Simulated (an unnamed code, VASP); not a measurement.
# PbSe: VASP beside the unnamed code

The input POSCAR:

```
PbSe
1.0
    0.0000000000      3.1492628171      3.1492628171
    3.1492628171      0.0000000000      3.1492628171
    3.1492628171      3.1492628171      0.0000000000
Pb Se
1 1
Direct
    0.0000000000      0.0000000000      0.0000000000
    0.5000000000      0.5000000000      0.5000000000
```

INCAR.step1

```
PREC = Accurate
ENCUT = 550
ISMEAR = 0
SIGMA = 0.01
LREAL = False
LASPH = True
NELM = 120
NBANDS = 17
GGA = PE
ALGO = Normal
EDIFF = 1E-5
LWAVE = True
LCHARG = False
GGA_COMPAT = False
```

Contents of INCAR.step2:

```
PREC = Accurate
ENCUT = 550
EDIFF = 1E-6
ISMEAR = 0
SIGMA = 0.01
LREAL = False
LASPH = True
NELM = 120
ALGO = Normal
ISIF = 2
LWAVE = False
LCHARG = True
METAGGA = R2SCAN
LMIXTAU = True
LELF = True
LVHAR = True
NBANDS = 17
ISTART = 1
GGA_COMPAT = False
```

Contents of KPOINTS:

```
regular mesh
0
Gamma
  6 6 6
```

Input for the unnamed code:

```yaml
crystal:
  lattice:
    - [0.0, 3.1492628171, 3.1492628171]
    - [3.1492628171, 0.0, 3.1492628171]
    - [3.1492628171, 3.1492628171, 0.0]
  atoms:
    - { symbol: Pb, position: [0.0, 0.0, 0.0] }
    - { symbol: Se, position: [0.5, 0.5, 0.5] }
kpoints:
  mp_grid: { grid: [6, 6, 6] }
hamiltonian:
  xc: r2scan
scf:
  occupations: { method: fixed }
  n_extra_bands: 4
output:
  forces: true
  stress: true
  eigenvalues: true
```

Alike in both runs: task single point; functional r2SCAN; k mesh 6 × 6 × 6; no spin polarisation.

|  | VASP | unnamed code |
| --- | --- | --- |
| version | VASP 6.6.1 | unnamed code |
| potentials or method | VASP PAW PBE potentials, release 64 (Pb_d, Se) | plane waves, PAW |
| plane-wave cutoff (eV) | 550 | 500 |
| occupations | gaussian, width 0.01 eV | fixed |
| valence electrons in the cell | 20 | 30 |

|  | VASP | unnamed code | unnamed code less VASP |
| --- | --- | --- | --- |
| gap on the k mesh at the Fermi level (eV) | 0.84 | 0.84 | -0.005 |
| pressure (GPa) | -2.7 | -2.6 | 0.00 |

VASP's potentials were made for PBE, not for r2SCAN. VASP's potentials hold 20 valence electrons a cell and the unnamed code's 30, so a difference there can come from the potentials and not from the codes.

Neither program's run includes spin-orbit coupling.

How long it took:

|  | VASP | unnamed code |
| --- | --- | --- |
| wall time | not given | 3.8 s |
| run on | 1 core | 2 threads |
| processor | Intel Xeon 8259CL | Intel Xeon at 2.5 GHz (Skylake/Cascade Lake) |
| launch command | `mpirun -np 1 vasp_std > vasp.out` | `dft run input.yaml --threads 2 --pin off --max-ram 3686MiB --backend cpu --events-out ev --progress --plain --runs-dir out` |

Each run was timed once on a shared host, so it is rough. A time includes anything else that the run computed. The unnamed code was a development build.
